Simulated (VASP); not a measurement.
Runs of VASP 6.6.1 on Sc2Al. The typed cell holds 6 atoms: a = 4.898 Å, b = 4.931 Å, c = 6.175 Å, α = 89.64°, β = 91.18°, γ = 120.63°. 

```csv
k mesh,gap on the mesh (eV),pressure (GPa),largest force (eV/Å)
2 × 2 × 2,none,(a),1.25
6 × 6 × 4,none,-1.6,1.28
2 × 2 × 1,-,-0.3,1.12
1 × 1 × 1,-,-10.8,1.24
4 × 4 × 2,none,-1.6,1.28
4 × 4 × 4,none,-1.7,1.29
```

Alike in all rows: task single point; level PBEsol; potentials or basis VASP PAW PBE potentials, release 64 (Sc_sv, Al); no spin polarisation; cell as given; cutoff (eV) 520; smearing gaussian 0.1 eV.

Fill in the values left out.

(a) -1.1.

Caveats: some runs use coarse meshes; the PAW data sets were made with another functional, which shifts forces and pressure a little.

A gap of «none» marks levels without a gap at the run's occupations.

Time and hardware: 6 timed runs behind this (PBEsol single point; inputs of 6 atoms) needed 39 s to 8.2 min of wall time each (median 1.7 min), on one MPI rank of Intel Xeon Platinum 8259CL (Skylake/Cascade Lake). The hosts were shared, so the times are rough.
